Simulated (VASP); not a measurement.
# InBiSe4 (Cm) in VASP: single point with PBE

Aim: the single point of InBiSe4 with PBE.

Program: VASP 6.6.1. These are calculated values, not measurements. Logs are shortened: lines on timing, memory, paths and dates and some standing lists are left out, and cuts for length are marked.

**1. The cell of the first run**

The structure is monoclinic, space group Cm (No. 8). The conventional cell has a = 9.345 Å, b = 9.353 Å, c = 4.166 Å, α = 90.00°, β = 96.17°, γ = 90.00°. Within 3.7 Å of In (site symmetry m) lie 7 Se at 2.65 to 3.64 Å. Bi (site symmetry m) has 6 Se at 2.78 to 3.06 Å within 3.7 Å. Se (site symmetry 1) has 2 In at 2.74 to 3.04 Å and 2 Se at 2.78 to 3.39 Å and 1 Bi at 2.97 Å within 3.6 Å. Within 3.5 Å of Se (site symmetry m) lie 1 In at 2.65 Å and 2 Bi at 2.78 to 2.96 Å and 2 Se at 3.39 Å. Se (site symmetry m) has 2 Se at 2.78 Å and 2 In at 2.95 to 3.64 Å and 2 Bi at 2.99 to 3.06 Å within 3.7 Å.

The cell was generated, and may not be a known phase.

**2. Single point, PBE**

File INCAR:

```
SYSTEM = InBiSe4
PREC = Accurate ; ENCUT = 500
EDIFF = 1E-6 ; ISMEAR = 0
SIGMA = 0.15 ; LREAL = .False.
LASPH = .True. ; NELM = 120
ALGO = Normal ; ISIF = 2
LWAVE = .False. ; LCHARG = .True.
GGA = PE ; LELF = .True.
LVHAR = .True. ; NBANDS = 35
GGA_COMPAT = .False.
```

File KPOINTS:

```
Automatic mesh
0
Gamma
  2 2 3
  0 0 0
```

File POSCAR:

```
InBiSe4
1.0
    4.6682937715     -4.6766435611     -0.1982477463
    4.6682937715      4.6766435611     -0.1982477463
   -0.2715481993      0.0000000000      4.1576092568
In Bi Se
1 1 4
Direct
    0.0191943184      0.0191943184      0.3496504581
    0.5124042510      0.5124042510      1.1077696598
    0.1536699629      0.7489626445      0.8838791767
    0.7489626445      0.1536699629      0.8838791767
    0.2999254019      0.2999254019      0.5264583474
    0.7484734914      0.7484734914      0.6529461414
```

Potentials or basis: VASP PAW PBE potentials, release 64 (In_d, Bi_d, Se).

Command:

```bash
$ cat potpaw_PBE.64/In_d/POTCAR potpaw_PBE.64/Bi_d/POTCAR potpaw_PBE.64/Se/POTCAR > POTCAR
$ mpirun -np 1 vasp_std > vasp.out
```

OUTCAR:

```text
SYSTEM = InBiSe4
   PREC = Accurate
   ENCUT = 500
   EDIFF = 1E-6
   ISMEAR = 0
   LREAL = .False.
   LASPH = .True.
   NELM = 120
   ISIF = 2
   GGA = PE

 ion  position               nearest neighbor table
   1  0.019  0.019  0.350-   5 2.65   4 2.74   3 2.74   6 2.95   3 3.04   4 3.04
   2  0.512  0.512  0.108-   5 2.78   5 2.96   3 2.97   4 2.97   6 2.99   6 3.06
   3  0.154  0.749  0.884-   1 2.74   6 2.78   2 2.97   1 3.04
   4  0.749  0.154  0.884-   1 2.74   6 2.78   2 2.97   1 3.04
   5  0.300  0.300  0.526-   1 2.65   2 2.78   2 2.96
   6  0.748  0.748  0.653-   3 2.78   4 2.78   1 2.95   2 2.99   2 3.06

  LATTYP: Found a base centered monoclinic cell.
 ALAT       =     9.3450027086
 B/A-ratio  =     1.0008865074
 C/A-ratio  =     0.4458498127
 COS(beta)  =    -0.1074543933

  Lattice vectors:

 A1 = (   4.6682937715,  -4.6766435611,  -0.1982477463)
 A2 = (   4.6682937715,   4.6766435611,  -0.1982477463)
 A3 = (  -0.2715481993,   0.0000000000,   4.1576092568)

Analysis of symmetry for initial positions (statically):
=====================================================================
 Subroutine PRICEL returns:
 Original cell was already a primitive cell.

 Routine SETGRP: Setting up the symmetry group for a
 base centered monoclinic supercell.

 Subroutine GETGRP returns: Found  2 space group operations
 (whereof  2 operations were pure point group operations)
 out of a pool of  4 trial point group operations.

The static configuration has the point symmetry C_1h.

Analysis of symmetry for dynamics (positions and initial velocities):
=====================================================================
 Subroutine PRICEL returns:
 Original cell was already a primitive cell.

 Routine SETGRP: Setting up the symmetry group for a
 base centered monoclinic supercell.

 Subroutine GETGRP returns: Found  2 space group operations
 (whereof  2 operations were pure point group operations)
 out of a pool of  4 trial point group operations.

The dynamic configuration has the point symmetry C_1h.

 Subroutine INISYM returns: Found  2 space group operations
 (whereof  2 operations are pure point group operations),
 and found     1 'primitive' translations

[... 81 lines left out ...]
   ENCUT  =  500.0 eV  36.75 Ry    6.06 a.u.  12.05 12.05  7.60*2*pi/ulx,y,z
   NELM   =    120;   NELMIN=  2; NELMDL= -5     # of ELM steps
   EDIFF  = 0.1E-05   stopping-criterion for ELM
   LREAL  =      F    real-space projection
   EDIFFG = 0.1E-04   stopping-criterion for IOM
   NSW    =      0    number of steps for IOM
   IBRION =     -1    ionic relax: 0-MD 1-quasi-New 2-CG
   NFREE  =      0    steps in history (QN), initial steepest desc. (CG)
   ISIF   =      2    stress and relaxation
   ISYM   =      2    0-nonsym 1-usesym 2-fastsym
   POTIM  = 0.5000    time-step for ionic-motion
   TEBEG  =    0.0;   TEEND  =   0.0 temperature during run
   PSTRESS=    0.0 pullay stress
   NELECT =      52.0000    total number of electrons
   NUPDOWN=      -1.0000    fix difference up-down
   EMIN   =  10.00;   EMAX   =-10.00  energy-range for DOS
   EFERMI =   0.00;   METHOD = LEGACY
   ISMEAR =     0;   SIGMA  =   0.15  broadening in eV -4-tet -1-fermi 0-gaus
   EFERMI_NEDOS =   21; number of points for ismear=-14 and -15
   IALGO  =     38    algorithm
   IMIX   =      4    mixing-type and parameters
     AMIX     =   0.40;   BMIX     =  1.00
     AMIX_MAG =   1.60;   BMIX_MAG =  1.00
  volume/ion in A,a.u.               =      30.17       203.61
  Fermi-wavevector in a.u.,A,eV,Ry     =   1.080163  2.041212 15.874628  1.166752
  Thomas-Fermi vector in A             =   2.216147
   LORBIT       =      0    0 simple, 1 ext, 2 COOP (PROOUT), +10 PAW based schemes
   GGA     = PE    functional components
   LHFCALC =     F    Hartree Fock is set to
   AEXX    =    0.0000 exact exchange contribution
   IVDW    =     0    specifies the selected vdW correction
   LEPSILON=     F    determine dielectric tensor
   LRPA    =     F    only Hartree local field effects (RPA)
 non-spin polarized calculation
 Gauss-broadening in eV      SIGMA  =   0.15
  energy-cutoff  :      500.00
  volume of cell :      181.03
 maximum number of plane-waves:      4610
   NGX = 25   NGY = 25   NGZ = 15

 number of electron      51.9999998 magnetization

 Free energy of the ion-electron system (eV)
  ---------------------------------------------------
  ext. energy  EPLUGINS =         0.00000000
  ---------------------------------------------------
  free energy    TOTEN  =       -21.01376725 eV

  energy without entropy =      -20.97228563  energy(sigma->0) =      -20.99302644

 E-fermi :   3.4385     XC(G=0):  -8.8328

 val. band max:        3.4095289857   @ k =   0.5000   0.5000   0.3333
 cond. band min:       3.4680981912   @ k =   0.0000   0.0000   0.3333
 fundamental gap:      0.0585692054
 Fermi energy:         3.4384545615

 k-point     1 :       0.0000    0.0000    0.0000
  band No.  band energies     occupation
      1     -19.6865      2.00000
      2     -19.6838      2.00000
      3     -19.6519      2.00000
      4     -19.6515      2.00000
      5     -19.6317      2.00000
      6     -11.2640      2.00000
[... 217 lines left out ...]
     34       8.9500      0.00000
     35       9.3962      0.00000

------------------------ aborting loop because EDIFF is reached ----------------------------------------

  FORCE on cell =-STRESS in cart. coord.  units (eV):
  Direction    XX          YY          ZZ          XY          YZ          ZX
  --------------------------------------------------------------------------------------
  -------------------------------------------------------------------------------------
  Total       -0.2497026     -0.3385757      0.2207360      0.0000000      0.0000000      0.2124426
  in kB       -2.2099063     -2.9964465      1.9535474      0.0000000      0.0000000      1.8801490
  external PRESSURE =      -1.0842685 kB  Pullay stress =       0.0000000 kB

 VOLUME and BASIS-vectors are now :
 -----------------------------------------------------------------------------
  energy-cutoff  :      500.00
  volume of cell :      181.03
      direct lattice vectors                 reciprocal lattice vectors
     4.668293772 -4.676643561 -0.198247746     0.107403414 -0.106914284  0.007014898
     4.668293772  4.676643561 -0.198247746     0.107403414  0.106914284  0.007014898
    -0.271548199  0.000000000  4.157609257     0.010242658  0.000000000  0.241191828

 POSITION                                       TOTAL-FORCE (eV/Angst)
 -----------------------------------------------------------------------------------
      0.08426      0.00000      1.44610        -0.039585      0.000000     -0.019202
      4.75484      0.00000      0.24490        -0.043833      0.000000     -0.032228
      3.97374      2.78397      3.49588        -0.014440     -0.060414      0.023391
      3.97374     -2.78397      3.49588        -0.014440      0.060414      0.023391
      2.65732      0.00000      2.06989         0.036752      0.000000      0.015665
      6.81088      0.00000      2.41793         0.075546      0.000000     -0.011018
 -----------------------------------------------------------------------------------
    total drift:                                0.000850      0.000000     -0.000505

  FREE ENERGIE OF THE ION-ELECTRON SYSTEM (eV)
  ---------------------------------------------------
  free  energy   TOTEN  =       -21.0137672477 eV

  energy  without entropy=      -20.9722856318  energy(sigma->0) =      -20.99302644
```

Wall time 66 s (1 thread of Intel Xeon 8481C, shared host); peak memory 0.25 GiB.

What came out:

```
Free energy            : -21.0138 eV
Pressure               : -0.1 GPa
Largest force          : 0.076 eV/Å
Band gap on the k mesh : zero (bands 26 and 27 overlap by 0.06 eV)
```

Forces on the atoms (eV/Å):
```
In  -0.040  0.000 -0.019
Bi  -0.044  0.000 -0.032
Se  -0.014 -0.060  0.023
Se  -0.014  0.060  0.023
Se   0.037  0.000  0.016
Se   0.076  0.000 -0.011
```

Caveat: the k points lie up to 0.51 Å⁻¹ apart; spin-orbit coupling is left out, which moves the levels of the heavy elements.

The gap in the log of VASP goes by the Fermi energy; the results here count the filled bands.